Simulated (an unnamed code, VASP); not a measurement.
## Ga2O3 in VASP and in the unnamed code

```xyz
10
Lattice="6.1070 -1.5186 0.0000 6.1070 1.5186 0.0000 -1.3860 0.0000 5.6300" Properties=species:S:1:pos:R:3 pbc="T T T"
Ga    0.0041    0.0000    4.4736
Ga   10.8240    0.0000    1.1564
Ga    7.6096    0.0000    1.7679
Ga    3.2184    0.0000    3.8621
O     1.8570    0.0000    0.6182
O     8.9710    0.0000    5.0118
O     1.3361    0.0000    3.1708
O     9.4919    0.0000    2.4592
O     5.7013    0.0000    1.4447
O     5.1267    0.0000    4.1853
```

Alike in both runs: task single point; functional LDA; k mesh 6 × 6 × 4; occupations gaussian, width 0.1 eV; no spin polarisation.

|  | VASP | unnamed code |
| --- | --- | --- |
| version | VASP 6.6.1 | unnamed code |
| potentials or method | VASP PAW LDA potentials, release 64 (Ga_d, O) | scalar-relativistic, plane waves, PAW |
| plane-wave cutoff (eV) | 520 | 420 |
| valence electrons in the cell | 88 | 88 |

The unnamed code gave:

| Property | Result |
| --- | --- |
| gap on the k mesh at the Fermi level (eV) | 2.34 |
| least direct gap on the mesh (eV) | 2.35 |
| pressure (GPa) | -4.1 |
| traceless stress, the component that is largest in VASP (GPa) | -0.38 |
| rms of the force components (eV/Å) | 0.032 |

Question: Which values does VASP return?

Answer: gap on the k mesh at the Fermi level (eV): 2.34; least direct gap on the mesh (eV): 2.36; pressure (GPa): -2.4; traceless stress, the component that is largest in VASP (GPa): -0.41; rms of the force components (eV/Å): 0.041.

The unnamed code warns that its potentials were made for another functional, while VASP's fit it. LDA's correlation is that of Perdew and Zunger in VASP and of Perdew and Wang (1992) in the unnamed code. Atom by atom the forces differ by 0.030 eV/Å (rms over components).

Time and hardware:

|  | VASP | unnamed code |
| --- | --- | --- |
| wall time | not given | 2.9 s |
| run on | 1 core | 8 threads |
| processor | Intel Xeon Platinum 8488C (Sapphire Rapids) | Intel Xeon Platinum 8175M (Skylake/Cascade Lake) |
| launch command | `mpirun -np 1 vasp_std > vasp.out` | `dft run input.yaml --threads 8 --pin off --max-ram 22528MiB --backend cpu --events-out ev --progress --plain --runs-dir out` |

Each time is that of a single run on a shared host, so it is rough. A time includes anything else that the run computed. The unnamed code was a development build. These times show the scale of the cost.
